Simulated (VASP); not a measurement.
# SiO2 (P4_2/mnm) in VASP: single point with PBE

Aim: the single point of SiO2 with PBE.

Program: VASP 6.6.1. These are calculated values, not measurements. Logs are shortened: lines on timing, memory, paths and dates and some standing lists are left out, and cuts for length are marked.

## (1) The cell of the first run

Symmetry: P4_2/mnm, No. 136, tetragonal system. Conventional cell: a = 4.232 Å, b = 4.232 Å, c = 2.692 Å, α = 90.00°, β = 90.00°, γ = 90.00°. Si (site symmetry mmm) has 6 O at 1.77 to 1.84 Å within 2.4 Å. O (site symmetry m2m) has 3 Si at 1.77 to 1.84 Å and 1 O at 2.31 Å within 2.4 Å.

## (2) Single point, PBE

INCAR reads:

```
SYSTEM = SiO2
PREC     = Accurate       ! precision mode
ENCUT    = 600            ! plane-wave cutoff, eV
EDIFF    = 1E-6           ! SCF threshold, eV
ISMEAR   = 0              ! smearing method
SIGMA    = 0.1            ! smearing width, eV
LREAL    = .False.        ! projectors in reciprocal space
LASPH    = .True.         ! aspherical terms in the spheres
NELM     = 120            ! most SCF steps
ALGO     = Normal         ! electronic algorithm
ISIF     = 2              ! what is computed and relaxed
LWAVE    = .False.        ! write WAVECAR
LCHARG   = .False.        ! write CHGCAR
GGA      = PE             ! functional
NBANDS   = 25             ! bands
GGA_COMPAT= .False.
```

KPOINTS reads:

```
regular mesh
0
Gamma
  6 6 8
  0 0 0
```

POSCAR reads:

```
SiO2
1.0
    4.2324966839      0.0000000000      0.0000000000
    0.0000000000      4.2324966839      0.0000000000
    0.0000000000      0.0000000000      2.6916670392
Si O
2 4
Direct
    0.0000000000      0.0000000000      0.0000000000
    0.5000000000      0.5000000000      0.5000000000
    0.3069928202      0.3069928202      0.0000000000
    0.6930071798      0.6930071798      0.0000000000
    0.1930071798      0.8069928202      0.5000000000
    0.8069928202      0.1930071798      0.5000000000
```

Potentials or basis: VASP PAW PBE potentials, release 64 (Si, O).

Command:

```bash
cat potpaw_PBE.64/Si/POTCAR potpaw_PBE.64/O/POTCAR > POTCAR
mpirun -np 1 vasp_std > vasp.out
```

OUTCAR:

```text
SYSTEM = SiO2
   PREC = Accurate
   ENCUT = 600
   EDIFF = 1E-6
   ISMEAR = 0
   LREAL = .False.
   LASPH = .True.
   NELM = 120
   ISIF = 2
   GGA = PE

 ion  position               nearest neighbor table
   1  0.000  0.000  0.000-   5 1.77   6 1.77   5 1.77   6 1.77   3 1.84   4 1.84
   2  0.500  0.500  0.500-   3 1.77   4 1.77   3 1.77   4 1.77   5 1.84   6 1.84
   3  0.307  0.307  0.000-   2 1.77   2 1.77   1 1.84
   4  0.693  0.693  0.000-   2 1.77   2 1.77   1 1.84
   5  0.193  0.807  0.500-   1 1.77   1 1.77   2 1.84
   6  0.807  0.193  0.500-   1 1.77   1 1.77   2 1.84

  LATTYP: Found a simple tetragonal cell.
 ALAT       =     4.2324966839
 C/A-ratio  =     0.6359525453

  Lattice vectors:

 A1 = (   4.2324966839,   0.0000000000,   0.0000000000)
 A2 = (   0.0000000000,   4.2324966839,   0.0000000000)
 A3 = (   0.0000000000,   0.0000000000,   2.6916670392)

Analysis of symmetry for initial positions (statically):
=====================================================================
 Subroutine PRICEL returns:
 Original cell was already a primitive cell.

 Routine SETGRP: Setting up the symmetry group for a
 simple tetragonal supercell.

 Subroutine GETGRP returns: Found 16 space group operations
 (whereof  8 operations were pure point group operations)
 out of a pool of 16 trial point group operations.

The static configuration has the point symmetry D_2h.
 The point group associated with its full space group is D_4h.

Analysis of symmetry for dynamics (positions and initial velocities):
=====================================================================
 Subroutine PRICEL returns:
 Original cell was already a primitive cell.

 Routine SETGRP: Setting up the symmetry group for a
 simple tetragonal supercell.

 Subroutine GETGRP returns: Found 16 space group operations
 (whereof  8 operations were pure point group operations)
 out of a pool of 16 trial point group operations.

The dynamic configuration has the point symmetry D_2h.
 The point group associated with its full space group is D_4h.

 Subroutine INISYM returns: Found 16 space group operations
 (whereof  8 operations are pure point group operations),
 and found     1 'primitive' translations

----------------------------------------------------------------------------------------

                                     Primitive cell
[... 95 lines left out ...]
   LSORBIT =      F    spin-orbit coupling
   LASPH  =      T    aspherical Exc in radial PAW
   ENCUT  =  600.0 eV  44.10 Ry    6.64 a.u.   8.45  8.45  5.38*2*pi/ulx,y,z
   NELM   =    120;   NELMIN=  2; NELMDL= -5     # of ELM steps
   EDIFF  = 0.1E-05   stopping-criterion for ELM
   LREAL  =      F    real-space projection
   EDIFFG = 0.1E-04   stopping-criterion for IOM
   NSW    =      0    number of steps for IOM
   IBRION =     -1    ionic relax: 0-MD 1-quasi-New 2-CG
   NFREE  =      0    steps in history (QN), initial steepest desc. (CG)
   ISIF   =      2    stress and relaxation
   ISYM   =      2    0-nonsym 1-usesym 2-fastsym
   POTIM  = 0.5000    time-step for ionic-motion
   TEBEG  =    0.0;   TEEND  =   0.0 temperature during run
   PSTRESS=    0.0 pullay stress
   NELECT =      32.0000    total number of electrons
   NUPDOWN=      -1.0000    fix difference up-down
   EMIN   =  10.00;   EMAX   =-10.00  energy-range for DOS
   EFERMI =   0.00;   METHOD = LEGACY
   ISMEAR =     0;   SIGMA  =   0.10  broadening in eV -4-tet -1-fermi 0-gaus
   EFERMI_NEDOS =   21; number of points for ismear=-14 and -15
   IALGO  =     38    algorithm
   IMIX   =      4    mixing-type and parameters
     AMIX     =   0.40;   BMIX     =  1.00
     AMIX_MAG =   1.60;   BMIX_MAG =  1.00
  volume/ion in A,a.u.               =       8.04        54.23
  Fermi-wavevector in a.u.,A,eV,Ry     =   1.427973  2.698477 27.743729  2.039107
  Thomas-Fermi vector in A             =   2.548085
   LORBIT       =      0    0 simple, 1 ext, 2 COOP (PROOUT), +10 PAW based schemes
   GGA     = PE    functional components
   LHFCALC =     F    Hartree Fock is set to
   AEXX    =    0.0000 exact exchange contribution
   IVDW    =     0    specifies the selected vdW correction
   LEPSILON=     F    determine dielectric tensor
   LRPA    =     F    only Hartree local field effects (RPA)
 non-spin polarized calculation
 Gauss-broadening in eV      SIGMA  =   0.10
  energy-cutoff  :      600.00
  volume of cell :       48.22
 maximum number of plane-waves:      1634
 NGX is ok and might be reduce to    36
   NGX = 17   NGY = 17   NGZ = 11

 number of electron      32.0000007 magnetization

 Free energy of the ion-electron system (eV)
  ---------------------------------------------------
  ext. energy  EPLUGINS =         0.00000000
  ---------------------------------------------------
  free energy    TOTEN  =       -46.33089658 eV

  energy without entropy =      -46.33089658  energy(sigma->0) =      -46.33089658

 E-fermi :   8.1860     XC(G=0): -12.0865

 val. band max:        7.7474122774   @ k =   0.0000   0.0000   0.0000
 cond. band min:      12.7903956071   @ k =   0.0000   0.0000   0.0000
 fundamental gap:      5.0429833297
 Fermi energy:         8.1859882859

 k-point     1 :       0.0000    0.0000    0.0000
  band No.  band energies     occupation
      1     -14.4745      2.00000
      2     -11.0058      2.00000
      3     -11.0058      2.00000
      4     -10.8464      2.00000
      5      -2.8650      2.00000
      6       1.5146      2.00000
[... 661 lines left out ...]
     24      20.5123      0.00000
     25      21.3012      0.00000

 [... further k-points ...]
[... 5 lines left out ...]
  --------------------------------------------------------------------------------------
  -------------------------------------------------------------------------------------
  Total        0.0065549      0.0065549      0.0388416      0.0000000      0.0000000      0.0000000
  in kB        0.2178011      0.2178011      1.2906030      0.0000000      0.0000000      0.0000000
  external PRESSURE =       0.5754018 kB  Pullay stress =       0.0000000 kB

 VOLUME and BASIS-vectors are now :
 -----------------------------------------------------------------------------
  energy-cutoff  :      600.00
  volume of cell :       48.22
      direct lattice vectors                 reciprocal lattice vectors
     4.232496684  0.000000000  0.000000000     0.236267167  0.000000000  0.000000000
     0.000000000  4.232496684  0.000000000     0.000000000  0.236267167  0.000000000
     0.000000000  0.000000000  2.691667039     0.000000000  0.000000000  0.371516976

 POSITION                                       TOTAL-FORCE (eV/Angst)
 -----------------------------------------------------------------------------------
      0.00000      0.00000      0.00000         0.000000      0.000000      0.000000
      2.11625      2.11625      1.34583         0.000000      0.000000      0.000000
      1.29935      1.29935      0.00000        -0.026346     -0.026346      0.000000
      2.93315      2.93315      0.00000         0.026346      0.026346      0.000000
      0.81690      3.41559      1.34583         0.026346     -0.026346      0.000000
      3.41559      0.81690      1.34583        -0.026346      0.026346      0.000000
 -----------------------------------------------------------------------------------
    total drift:                                0.000000     -0.000000     -0.000000

  FREE ENERGIE OF THE ION-ELECTRON SYSTEM (eV)
  ---------------------------------------------------
  free  energy   TOTEN  =       -46.3308965765 eV

  energy  without entropy=      -46.3308965765  energy(sigma->0) =      -46.33089658
```

stdout:

```text
POSCAR found type information on POSCAR SiO
 POSCAR found :  2 types and       6 ions
 scaLAPACK will be used
 LDA part: xc-table for (Slater+PW92), standard interpolation
 POSCAR, INCAR and KPOINTS ok, starting setup
 FFT: planning ... GRIDC
 FFT: planning ... GRID_SOFT
 FFT: planning ... GRID
 WAVECAR not read
 entering main loop
```

Run time: 75 s. Hardware: 1 thread of Intel Xeon 8481C, shared host; peak memory 0.2 GiB.

What came out:

```yaml
Free_energy: -46.3309 eV
Pressure: 0.1 GPa
Largest_force: 0.037 eV/Å
Band_gap_on_the_k_mesh: 5.04 eV
```

Forces in eV/Å, atoms in the order of the input:
```
Si   0.000  0.000  0.000
Si   0.000  0.000  0.000
O   -0.026 -0.026  0.000
O    0.026  0.026  0.000
O    0.026 -0.026  0.000
O   -0.026  0.026  0.000
```

Stress tensor (GPa, compression positive):
```
0.02 0.00 0.00
0.00 0.02 0.00
0.00 0.00 0.13
```

Levels at points of the mesh, in eV from the valence-band top:
```csv
k point,band 12,band 13,band 14,band 15,band 16,band 17,band 18,band 19,band 20,band 21
"(0.00, 0.00, 0.00)",-3.03,-2.51,-0.85,-0.85,0.00,5.04,6.59,8.29,8.29,11.09
"(0.50, 0.00, 0.00)",-3.70,-2.62,-2.62,-1.04,-1.04,7.30,7.30,8.88,8.88,10.78
"(0.50, 0.50, 0.00)",-3.15,-2.54,-2.54,-2.17,-2.17,7.02,7.02,9.78,9.78,12.69
"(0.00, 0.00, 0.50)",-4.46,-2.88,-2.88,-2.57,-2.57,8.65,8.65,12.22,12.22,12.34
"(0.50, 0.00, 0.50)",-3.80,-2.21,-2.21,-1.67,-1.67,8.45,8.45,9.46,9.46,12.12
"(0.50, 0.50, 0.50)",-4.34,-1.73,-1.73,-1.47,-1.47,6.83,6.83,10.70,10.70,11.60
```
